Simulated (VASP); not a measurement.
# CdTe in VASP: notebook

CdTe is run at these levels: PBE+D3(BJ); tasks: single point.

Program: VASP 6.6.1. These are calculated values, not measurements. Logs are shortened: lines on timing, memory, paths and dates and some standing lists are left out, and cuts for length are marked.

### Step 1. The cell of the first run

The cell holds a slab with vacuum, 4 atoms: a = 4.680 Å, b = 4.680 Å, c = 18.560 Å, α = 90.00°, β = 90.00°, γ = 120.00°.

### Step 2. Single point, PBE+D3(BJ) (layers slid over each other)

File INCAR:

```
SYSTEM = CdTe
PREC     = Accurate       ! precision mode
ENCUT    = 400            ! plane-wave cutoff, eV
EDIFF    = 1E-6           ! SCF threshold, eV
ISMEAR   = 0              ! smearing method
SIGMA    = 0.05           ! smearing width, eV
LREAL    = .FALSE.        ! projectors in reciprocal space
LASPH    = .TRUE.         ! aspherical terms in the spheres
NELM     = 120            ! most SCF steps
ALGO     = Normal         ! electronic algorithm
ISIF     = 2              ! what is computed and relaxed
LWAVE    = .FALSE.        ! write WAVECAR
LCHARG   = .TRUE.         ! write CHGCAR
LDIPOL   = .TRUE.       
IDIPOL   = 3            
DIPOL    = 0.5 0.5 0.373
GGA      = PE             ! functional
IVDW     = 12             ! dispersion correction
LELF     = .TRUE.         ! ELF
LVHAR    = .TRUE.       
LVACPOTAV= .TRUE.       
NBANDS   = 26             ! bands
GGA_COMPAT= .FALSE.      
NELMDL   = -8
```

File KPOINTS:

```
regular mesh
0
G
  6 6 1
  0 0 0
```

File POSCAR:

```
CdTe
1.0
    4.6795456518      0.0000000000      0.0000000000
   -2.3397728259      4.0526054126      0.0000000000
    0.0000000000      0.0000000000     18.5599104577
Cd Te
2 2
Direct
    0.3333333333      0.6666666667      0.2710118263
    0.2222222222      1.1111111111      0.5043079534
    0.6666666667      0.3333333333      0.2424580663
    0.5555555556      0.7777777778      0.4757541934
```

Potentials or basis: VASP PAW PBE potentials, release 64 (Cd, Te).

On the command line:

```sh
> cat potpaw_PBE.64/Cd/POTCAR potpaw_PBE.64/Te/POTCAR > POTCAR
> mpirun -np 1 vasp_std > vasp.out
```

OUTCAR:

```text
SYSTEM = CdTe
   PREC = Accurate
   ENCUT = 400
   EDIFF = 1E-6
   ISMEAR = 0
   LREAL = .FALSE.
   LASPH = .TRUE.
   NELM = 120
   ISIF = 2
   GGA = PE
   IVDW = 12
   NELMDL = -8
 IVDW          = 12

 ion  position               nearest neighbor table
   1  0.333  0.667  0.271-   3 2.75   3 2.75   3 2.75
   2  0.222  0.111  0.504-   4 2.75   4 2.75   4 2.75
   3  0.667  0.333  0.242-   1 2.75   1 2.75   1 2.75
   4  0.556  0.778  0.476-   2 2.75   2 2.75   2 2.75

  LATTYP: Found a hexagonal cell.
 ALAT       =     4.6795456518
 C/A-ratio  =     3.9661778811

  Lattice vectors:

 A1 = (   4.6795456518,   0.0000000000,   0.0000000000)
 A2 = (  -2.3397728259,   4.0526054126,   0.0000000000)
 A3 = (   0.0000000000,   0.0000000000,  18.5599104577)

Analysis of symmetry for initial positions (statically):
=====================================================================
 Subroutine PRICEL returns:
 Original cell was already a primitive cell.

 Routine SETGRP: Setting up the symmetry group for a
 hexagonal supercell.

 Subroutine GETGRP returns: Found  2 space group operations
 (whereof  2 operations were pure point group operations)
 out of a pool of 24 trial point group operations.

The static configuration has the point symmetry C_1h.

Analysis of symmetry for dynamics (positions and initial velocities):
=====================================================================
 Subroutine PRICEL returns:
 Original cell was already a primitive cell.

 Routine SETGRP: Setting up the symmetry group for a
 hexagonal supercell.

 Subroutine GETGRP returns: Found  2 space group operations
 (whereof  2 operations were pure point group operations)
 out of a pool of 24 trial point group operations.

The dynamic configuration has the point symmetry C_1h.

 Subroutine INISYM returns: Found  2 space group operations
 (whereof  2 operations are pure point group operations),
 and found     1 'primitive' translations

----------------------------------------------------------------------------------------

                                     Primitive cell

  volume of cell :     351.9767

  direct lattice vectors                    reciprocal lattice vectors
     4.679545652  0.000000000  0.000000000     0.213695960  0.123377420  0.000000000
    -2.339772826  4.052605413  0.000000000     0.000000000  0.246754840  0.000000000
     0.000000000  0.000000000 18.559910458     0.000000000  0.000000000  0.053879570

  length of vectors
     4.679545652  4.679545652 18.559910458     0.246754840  0.246754840  0.053879570

  position of ions in fractional coordinates (direct lattice)
     0.333333333  0.666666667  0.271011826
     0.222222222  0.111111111  0.504307953
     0.666666667  0.333333333  0.242458066
     0.555555556  0.777777778  0.475754193

  ion indices of the primitive-cell ions
   primitive index   ion index
                 1           1
                 2           2
                 3           3
                 4           4

----------------------------------------------------------------------------------------

 KPOINTS: regular mesh

Automatic generation of k-mesh.
 Grid dimensions read from file:
 generate k-points for:    6    6    1

 Generating k-lattice:

  Cartesian coordinates                     Fractional coordinates (reciprocal lattice)
     0.035615993  0.020562903  0.000000000     0.166666667  0.000000000  0.000000000
     0.000000000  0.041125807  0.000000000     0.000000000  0.166666667  0.000000000
     0.000000000  0.000000000  0.053879570     0.000000000  0.000000000  1.000000000

  Length of vectors
     0.041125807  0.041125807  0.053879570

  Shift w.r.t. Gamma in fractional coordinates (k-lattice)
     0.000000000  0.000000000  0.000000000

 Subroutine IBZKPT returns following result:
 ===========================================

 Found     13 irreducible k-points:

 Following reciprocal coordinates:
            Coordinates               Weight
  0.000000  0.000000  0.000000      1.000000
  0.166667  0.000000  0.000000      2.000000
  0.000000  0.166667  0.000000      4.000000
  0.333333  0.000000  0.000000      2.000000
  0.000000  0.333333  0.000000      4.000000
  0.500000  0.000000  0.000000      1.000000
  0.000000  0.500000  0.000000      2.000000
  0.166667  0.166667  0.000000      4.000000
 -0.166667  0.333333  0.000000      2.000000
  0.333333  0.166667  0.000000      4.000000
 -0.166667  0.500000  0.000000      4.000000
  0.500000  0.333333  0.000000      4.000000
  0.333333  0.333333  0.000000      2.000000
   k-points           NKPTS =     13   k-points in BZ     NKDIM =     13   number of bands    NBANDS=     26
   number of dos      NEDOS =    301   number of ions     NIONS =      4
   total plane-waves  NPLWV = 129024
   dimension x,y,z NGX =    32 NGY =   32 NGZ =  126
   dimension x,y,z NGXF=    64 NGYF=   64 NGZF=  252
   ions per type =               2   2
   NGX,Y,Z   is equivalent  to a cutoff of  11.37, 11.37, 11.29 a.u.
   NGXF,Y,Z  is equivalent  to a cutoff of  22.74, 22.74, 22.57 a.u.
 SYSTEM =  CdTe
   PREC   = accura    normal or accurate (medium, high low for compatibility)
   ISTART =      0    job   : 0-new  1-cont  2-samecut
   ICHARG =      2    charge: 1-file 2-atom 10-const
   ISPIN  =      1    spin polarized calculation?
   LNONCOLLINEAR =      F non collinear calculations
   LSORBIT =      F    spin-orbit coupling
   LASPH  =      T    aspherical Exc in radial PAW
   ENCUT  =  400.0 eV  29.40 Ry    5.42 a.u.   7.63  7.63 30.27*2*pi/ulx,y,z
   NELM   =    120;   NELMIN=  2; NELMDL= -8     # of ELM steps
   EDIFF  = 0.1E-05   stopping-criterion for ELM
   LREAL  =      F    real-space projection
   EDIFFG = 0.1E-04   stopping-criterion for IOM
   NSW    =      0    number of steps for IOM
   IBRION =     -1    ionic relax: 0-MD 1-quasi-New 2-CG
   NFREE  =      0    steps in history (QN), initial steepest desc. (CG)
   ISIF   =      2    stress and relaxation
   ISYM   =      2    0-nonsym 1-usesym 2-fastsym
   POTIM  = 0.5000    time-step for ionic-motion
   TEBEG  =    0.0;   TEEND  =   0.0 temperature during run
   PSTRESS=    0.0 pullay stress
   NELECT =      36.0000    total number of electrons
   NUPDOWN=      -1.0000    fix difference up-down
   EMIN   =  10.00;   EMAX   =-10.00  energy-range for DOS
   EFERMI =   0.00;   METHOD = LEGACY
   ISMEAR =     0;   SIGMA  =   0.05  broadening in eV -4-tet -1-fermi 0-gaus
   EFERMI_NEDOS =   21; number of points for ismear=-14 and -15
   IALGO  =     38    algorithm
   IMIX   =      4    mixing-type and parameters
     AMIX     =   0.40;   BMIX     =  1.00
     AMIX_MAG =   1.60;   BMIX_MAG =  1.00
  volume/ion in A,a.u.               =      87.99       593.81
  Fermi-wavevector in a.u.,A,eV,Ry     =   0.765604  1.446782  7.975054  0.586150
  Thomas-Fermi vector in A             =   1.865761
   LORBIT       =      0    0 simple, 1 ext, 2 COOP (PROOUT), +10 PAW based schemes
   GGA     = PE    functional components
   LHFCALC =     F    Hartree Fock is set to
   AEXX    =    0.0000 exact exchange contribution
   IVDW    =    12    specifies the selected vdW correction
   LEPSILON=     F    determine dielectric tensor
   LRPA    =     F    only Hartree local field effects (RPA)
 non-spin polarized calculation
 Gauss-broadening in eV      SIGMA  =   0.05
  energy-cutoff  :      400.00
  volume of cell :      351.98
 maximum number of plane-waves:      6421
 NGX is ok and might be reduce to    32
   NGX = 15   NGY = 15   NGZ = 61

 number of electron      36.0000001 magnetization

 dipolmoment           0.000000      0.000000     -0.184149 electrons x Angstroem

 Free energy of the ion-electron system (eV)
  ---------------------------------------------------
  ext. energy  EPLUGINS =         0.00000000
  ---------------------------------------------------
  free energy    TOTEN  =        -8.67834044 eV

  energy without entropy =       -8.67834044  energy(sigma->0) =       -8.67834044

 E-fermi :  -1.8728     XC(G=0):  -4.0814

 val. band max:       -2.0662764502   @ k =   0.0000   0.0000   0.0000
 cond. band min:      -1.6812076038   @ k =   0.0000   0.0000   0.0000
 fundamental gap:      0.3850688464
 Fermi energy:        -1.8727888649

 k-point     1 :       0.0000    0.0000    0.0000
  band No.  band energies     occupation
      1     -13.4436      2.00000
      2     -12.4332      2.00000
      3     -11.0696      2.00000
      4     -11.0695      2.00000
      5     -10.8049      2.00000
      6     -10.8039      2.00000
[... 18 lines left out ...]
     25       2.9174      0.00000
     26       3.2784      0.00000

 k-point     2 :       0.1667    0.0000    0.0000
  band No.  band energies     occupation
      1     -13.3723      2.00000
      2     -12.3619      2.00000
      3     -11.0393      2.00000
      4     -11.0359      2.00000
      5     -10.8173      2.00000
      6     -10.8043      2.00000
[... 18 lines left out ...]
     25       3.0074      0.00000
     26       3.2169      0.00000

 k-point     3 :       0.0000    0.1667    0.0000
  band No.  band energies     occupation
      1     -13.3723      2.00000
      2     -12.3620      2.00000
      3     -11.0394      2.00000
      4     -11.0357      2.00000
      5     -10.8166      2.00000
      6     -10.8051      2.00000
[... 18 lines left out ...]
     25       2.9976      0.00000
     26       3.2151      0.00000

 k-point     4 :       0.3333    0.0000    0.0000
  band No.  band energies     occupation
      1     -13.2316      2.00000
      2     -12.2214      2.00000
      3     -10.9785      2.00000
      4     -10.9516      2.00000
      5     -10.8360      2.00000
      6     -10.8029      2.00000
[... 18 lines left out ...]
     25       3.8763      0.00000
     26       4.3944      0.00000
[... 177 lines left out ...]
      1     -13.1637      2.00000
      2     -12.1538      2.00000
      3     -10.9550      2.00000
      4     -10.9108      2.00000
      5     -10.8392      2.00000
      6     -10.8074      2.00000
[... 18 lines left out ...]
     25       3.8151      0.00000
     26       4.4357      0.00000

 k-point    12 :       0.5000    0.3333    0.0000
  band No.  band energies     occupation
      1     -13.1636      2.00000
      2     -12.1538      2.00000
      3     -10.9541      2.00000
      4     -10.9117      2.00000
      5     -10.8395      2.00000
      6     -10.8072      2.00000
[... 18 lines left out ...]
     25       3.8912      0.00000
     26       4.3238      0.00000

 k-point    13 :       0.3333    0.3333    0.0000
  band No.  band energies     occupation
      1     -13.1306      2.00000
      2     -12.1208      2.00000
      3     -10.9332      2.00000
      4     -10.9051      2.00000
      5     -10.8393      2.00000
      6     -10.8172      2.00000
[... 18 lines left out ...]
     25       3.9644      0.00000
     26       4.2263      0.00000

------------------------ aborting loop because EDIFF is reached ----------------------------------------

 Edisp (eV)   -0.83244

 E8    (eV) :    -0.3844

  FORCE on cell =-STRESS in cart. coord.  units (eV):
  Direction    XX          YY          ZZ          XY          YZ          ZX
  --------------------------------------------------------------------------------------
  -------------------------------------------------------------------------------------
  Total      -0.19978    -0.09094    -1.07102    -0.09426    -0.07388    -0.12797
  in kB      -0.90937    -0.41394    -4.87520    -0.42906    -0.33630    -0.58249
  external pressure =       -2.07 kB  Pullay stress =        0.00 kB

 VOLUME and BASIS-vectors are now :
 -----------------------------------------------------------------------------
  energy-cutoff  :      400.00
  volume of cell :      351.98
      direct lattice vectors                 reciprocal lattice vectors
     4.679545652  0.000000000  0.000000000     0.213695960  0.123377420  0.000000000
    -2.339772826  4.052605413  0.000000000     0.000000000  0.246754840  0.000000000
     0.000000000  0.000000000 18.559910458     0.000000000  0.000000000  0.053879570

 POSITION                                       TOTAL-FORCE (eV/Angst)
 -----------------------------------------------------------------------------------
     -0.00000      2.70174      5.02996         0.017371      0.010029      0.195208
      0.77992      0.45029      9.35991         0.022838      0.013185     -0.057233
      2.33977      1.35087      4.50000         0.016806      0.009703      0.007348
      0.77992      3.15203      8.82996        -0.057014     -0.032917     -0.145323
 -----------------------------------------------------------------------------------
    total drift:                                0.000700      0.000404      0.000514

  FREE ENERGIE OF THE ION-ELECTRON SYSTEM (eV)
  ---------------------------------------------------
  free  energy   TOTEN  =        -9.5107758215 eV

  energy  without entropy=       -9.5107758208  energy(sigma->0) =       -9.51077582

 vacuum level on the upper side and lower side of the slab         1.943         3.699
```

Run time: 2 min. Hardware: 1 thread of Intel Xeon 8481C, shared host; peak memory 0.39 GiB.

What came out:

* Free energy: -9.5108 eV
* Largest force: 0.196 eV/Å
* Band gap on the k mesh: 0.39 eV
* Dispersion energy per atom: -0.208 eV

Forces on the atoms (eV/Å):
```
Cd   0.017  0.010  0.195
Cd   0.023  0.013 -0.057
Te   0.017  0.010  0.007
Te  -0.057 -0.033 -0.145
```

Levels at points of the mesh, in eV from the valence-band top:
```csv
k point,band 14,band 15,band 16,band 17,band 18,band 19,band 20,band 21,band 22,band 23
"(0.00, 0.00, 0.00)",-1.22,-1.00,-1.00,-0.01,0.00,0.39,1.31,3.10,4.37,4.38
"(0.50, 0.00, 0.00)",-3.71,-2.08,-1.51,-1.08,-0.27,1.57,2.46,2.65,3.73,5.30
"(0.00, 0.50, 0.00)",-3.73,-2.09,-1.43,-1.07,-0.39,1.54,2.50,2.73,3.74,5.31
```

Caveat: the cell differs from its parent crystal (layers slid over each other); semilocal functionals underestimate gaps, and a narrow one can read as zero; spin-orbit coupling is left out, which moves the levels of the heavy elements.

### Step 3. Single point, PBE+D3(BJ) (layers slid over each other)

File INCAR:

```
  ALGO = Normal
  DIPOL = 0.5 0.5 0.373
  EDIFF = 1E-6
  ENCUT = 400
  GGA = PE
  GGA_COMPAT = F
  IDIPOL = 3
  ISIF = 2
  ISMEAR = 0
  IVDW = 12
  LASPH = T
  LCHARG = T
  LDIPOL = T
  LELF = T
  LREAL = F
  LVACPOTAV = T
  LVHAR = T
  LWAVE = F
  NBANDS = 26
  NELM = 120
  NELMDL = -8
  PREC = Accurate
  SIGMA = 0.05
```

File KPOINTS:

```
k-points
0
Gamma
  6 6 1
```

File POSCAR:

```
CdTe
1.0
    4.6795456518      0.0000000000      0.0000000000
   -2.3397728259      4.0526054126      0.0000000000
    0.0000000000      0.0000000000     18.5599104577
Cd Te
2 2
Direct
    0.3333333333      0.6666666667      0.2710118263
    0.4444444444      1.2222222222      0.5043079534
    0.6666666667      0.3333333333      0.2424580663
    0.7777777778      0.8888888889      0.4757541934
```

Potentials or basis: VASP PAW PBE potentials, release 64 (Cd, Te).

On the command line:

```sh
> cat potpaw_PBE.64/Cd/POTCAR potpaw_PBE.64/Te/POTCAR > POTCAR
> mpirun -np 1 vasp_std > vasp.out
```

Wall time 3.6 min (1 thread of Intel Xeon (Emerald Rapids), shared host); peak memory 0.38 GiB.

The run converged. Its results:

* Free energy: -9.4822 eV
* Largest force: 0.135 eV/Å
* Band gap on the k mesh: 0.61 eV
* Dispersion energy per atom: -0.209 eV

Forces on the atoms (eV/Å):
```
Cd   0.017  0.010  0.134
Cd   0.020  0.012 -0.053
Te  -0.003 -0.002  0.028
Te  -0.034 -0.020 -0.109
```

Levels at points of the mesh, in eV from the valence-band top:
| k point | band 15 | band 16 | band 17 | band 18 | band 19 | band 20 | band 21 | band 22 |
| --- | --- | --- | --- | --- | --- | --- | --- | --- |
| (0.00, 0.00, 0.00) | -0.76 | -0.75 | 0.00 | 0.00 | 0.61 | 1.31 | 3.36 | 4.59 |
| (0.50, 0.00, 0.00) | -1.84 | -1.23 | -1.08 | -0.25 | 1.70 | 2.55 | 2.84 | 3.77 |
| (0.00, 0.50, 0.00) | -1.84 | -1.18 | -1.03 | -0.38 | 1.69 | 2.64 | 2.86 | 3.76 |

Caveat: the cell differs from its parent crystal (layers slid over each other); semilocal functionals underestimate gaps, and a narrow one can read as zero; spin-orbit coupling is left out, which moves the levels of the heavy elements.

### Step 4. Single point, PBE+D3(BJ) (layers slid over each other)

File INCAR:

```
SYSTEM = CdTe
ALGO = Normal
DIPOL = 0.5 0.5 0.373
EDIFF = 1E-6
ENCUT = 400
GGA = PE
GGA_COMPAT = .FALSE.
IDIPOL = 3
ISIF = 2
ISMEAR = 0
IVDW = 12
LASPH = .TRUE.
LCHARG = .FALSE.
LDIPOL = .TRUE.
LREAL = .FALSE.
LWAVE = .FALSE.
NBANDS = 26
NELM = 120
NELMDL = -8
PREC = Accurate
SIGMA = 0.05
```

File KPOINTS:

```
k-points
0
G
  6 6 1
  0 0 0
```

File POSCAR:

```
CdTe
1.0
    4.6795456518      0.0000000000      0.0000000000
   -2.3397728259      4.0526054126      0.0000000000
    0.0000000000      0.0000000000     18.5599104577
Cd Te
2 2
Direct
    0.3333333333      0.6666666667      0.2710118263
    0.2222222222      1.4444444444      0.5043079534
    0.6666666667      0.3333333333      0.2424580663
    0.5555555556      1.1111111111      0.4757541934
```

On the command line:

```sh
> cat potpaw_PBE.64/Cd/POTCAR potpaw_PBE.64/Te/POTCAR > POTCAR
> mpirun -np 1 vasp_std > vasp.out
```

It took 1.8 min on 1 thread of Intel Xeon 8481C, shared host; peak memory 0.39 GiB.

The run converged. Its results:

```
Free energy                : -9.4231 eV
Largest force              : 0.112 eV/Å
Band gap on the k mesh     : 0.57 eV
Dispersion energy per atom : -0.209 eV
```

Forces on the atoms (eV/Å):
```
Cd   0.000  0.013  0.101
Cd   0.000  0.015  0.016
Te   0.000  0.071 -0.064
Te   0.000 -0.099 -0.053
```

Levels at points of the mesh, in eV from the valence-band top:
```csv
k point,band 14,band 15,band 16,band 17,band 18,band 19,band 20,band 21,band 22,band 23
"(0.00, 0.00, 0.00)",-1.16,-0.76,-0.75,0.00,0.00,0.57,1.33,3.38,4.58,4.63
"(0.50, 0.00, 0.00)",-3.69,-1.84,-1.29,-1.06,-0.18,1.82,2.28,2.92,3.85,5.54
"(0.00, 0.50, 0.00)",-3.69,-1.84,-1.21,-1.08,-0.24,1.71,2.28,3.09,3.81,5.53
```

Caveat: the cell differs from its parent crystal (layers slid over each other); semilocal functionals underestimate gaps, and a narrow one can read as zero; spin-orbit coupling is left out, which moves the levels of the heavy elements.

### Step 5. Summary

| cell | gap on the mesh (eV) | largest force (eV/Å) |
| --- | --- | --- |
| as given, atomic positions A | 0.39 | 0.20 |
| as given, atomic positions B | 0.61 | 0.14 |
| as given, atomic positions C | 0.57 | 0.11 |

Alike in all rows: task single point; level PBE+D3(BJ); potentials or basis VASP PAW PBE potentials, release 64 (Cd, Te); no spin polarisation; k mesh 6 × 6 × 1; cutoff (eV) 400; smearing gaussian 0.05 eV.

Caveats: semilocal functionals underestimate gaps, and a narrow one can read as zero; spin-orbit coupling is left out, which moves the levels of the heavy elements.

Absolute energies hang on the potentials; compare differences alone.
